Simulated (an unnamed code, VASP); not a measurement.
## Cr: VASP beside the unnamed code

INCAR

```
ALGO     = Normal         # electronic algorithm
EDIFF    = 1E-6           # SCF threshold, eV
ENCUT    = 520            # plane-wave cutoff, eV
GGA      = CA             # functional
ISIF     = 2              # what is computed and relaxed
ISMEAR   = 1              # smearing method
LASPH    = True           # aspherical terms in the spheres
LCHARG   = False          # write CHGCAR
LREAL    = False          # projectors in reciprocal space
LWAVE    = False          # write WAVECAR
NBANDS   = 12             # bands
NELM     = 100            # most SCF steps
PREC     = Accurate       # precision mode
SIGMA    = 0.2            # smearing width, eV
```

File KPOINTS:

```
k-points
0
Gamma
  16 16 16
```

Contents of POSCAR:

```
Cr
1.0
   -1.3942485114      1.3942485114      1.3942485114
    1.3942485114     -1.3942485114      1.3942485114
    1.3942485114      1.3942485114     -1.3942485114
Cr
1
Direct
    0.0000000000      0.0000000000      0.0000000000
```

Input for the unnamed code:

```yaml
crystal:
  lattice:
    - [-1.3942485114, 1.3942485114, 1.3942485114]
    - [1.3942485114, -1.3942485114, 1.3942485114]
    - [1.3942485114, 1.3942485114, -1.3942485114]
  atoms:
    - { symbol: Cr, position: [0.0, 0.0, 0.0] }
hamiltonian:
  xc: lda
  pseudopotentials:
    kind: paw
    paw:
      Cr: "pseudopotentials/Cr.paw"
basis:
  ecutwfc: 420
  fft_grid_basis: typed
kpoints:
  mp_grid: { grid: [16, 16, 16], shift: [0, 0, 0] }
magnetization:
  spin_polarized: false
scf:
  occupations: { method: methfessel_paxton, width: 0.2 }
  lower_state_search: "off"
output:
  stress: true
  write_density: true
  write_potential: true
  elf: true
  volumetric_format: npy
```

Alike in both runs: task single point; functional LDA; k mesh 16 × 16 × 16; occupations methfessel-paxton of order 1, width 0.2 eV; no spin polarisation.

|  | VASP | unnamed code |
| --- | --- | --- |
| version | VASP 6.6.1 | unnamed code |
| potentials or method | VASP PAW LDA potentials, release 64 (Cr_pv), cutoff 520 eV | plane waves (420 eV) with PAW, scalar-relativistic |
| valence electrons in the cell | 12 | 14 |

VASP gave:

```
pressure (GPa) : 0.0
```

Task: Which values does the unnamed code return?

Result: Pressure (GPa): -0.1.

LDA's correlation is that of Perdew and Zunger in VASP and of Perdew and Wang (1992) in the unnamed code. VASP's potentials hold 12 valence electrons a cell and the unnamed code's 14, so a difference there can come from the potentials and not from the codes.

Run times:

|  | VASP | unnamed code |
| --- | --- | --- |
| wall time | not given | 1.1 s |
| run on | 1 core | 2 threads |
| processor | Intel Xeon Platinum 8488C (Sapphire Rapids) | Arm Neoverse V1 |
| launch command | `mpirun -np 1 vasp_std > vasp.out` | `dft run input.yaml --threads 2 --pin off --max-ram 5120MiB --backend cpu --events-out ev --progress --plain --runs-dir out` |

Each time is that of a single run on a shared host, so it is rough. A run may also have computed things that aren't shown. The unnamed code was a development build. These times show the scale of the cost.
